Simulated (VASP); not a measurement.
AcSb: single point with PBEsol

The system is AcSb.

```
Ac Sb
1.0
     3.97729    0.00000    0.00000
     0.00000    3.97729    0.00000
     0.00000    0.00000    3.97729
Ac Sb
1 1
Direct
  0.00000 0.00000 0.00000
  0.50000 0.50000 0.50000
```

- Program: VASP 6.6.1
- Task: single point
- Functional: PBEsol
- Potentials or basis: VASP PAW PBE potentials, release 64 (Ac, Sb)
- Cutoff: 520 eV
- k mesh: 8 × 8 × 8
- Occupations: gaussian, width 0.05 eV
- Spin: no spin polarisation
- Dipole correction: no
- Further INCAR settings: ALGO = Fast; EDIFF = 1e-07; NBANDS = 15

* Pressure: 2.6 GPa
* Band gap on the k mesh: zero (bands 8 and 9 overlap by 0.63 eV)

Levels at points of the mesh, in eV from the Fermi level:
```tsv
k point	band 5	band 6	band 7	band 8	band 9	band 10	band 11	band 12
(0.00, 0.00, 0.00)	-9.97	-0.84	-0.84	0.31	0.31	0.31	3.08	4.47
(0.50, 0.00, 0.00)	-8.13	-4.62	-0.86	-0.86	0.02	2.54	4.05	4.43
(0.50, 0.50, 0.00)	-8.71	-1.93	-1.93	-0.65	0.63	2.14	2.14	2.82
(0.50, 0.50, 0.50)	-7.69	-3.84	-3.84	-3.84	4.18	4.18	4.18	5.76
```

Wall time 120 s on 1 thread of Intel(R) Xeon(R) Platinum 8175M CPU @ 2.50GHz (Skylake/Cascade Lake), with other jobs on the host, peak memory 0.2 GiB.

Caveat: the PAW data sets were made with another functional, which shifts forces and pressure a little; spin-orbit coupling is left out, which moves the levels of the heavy elements.
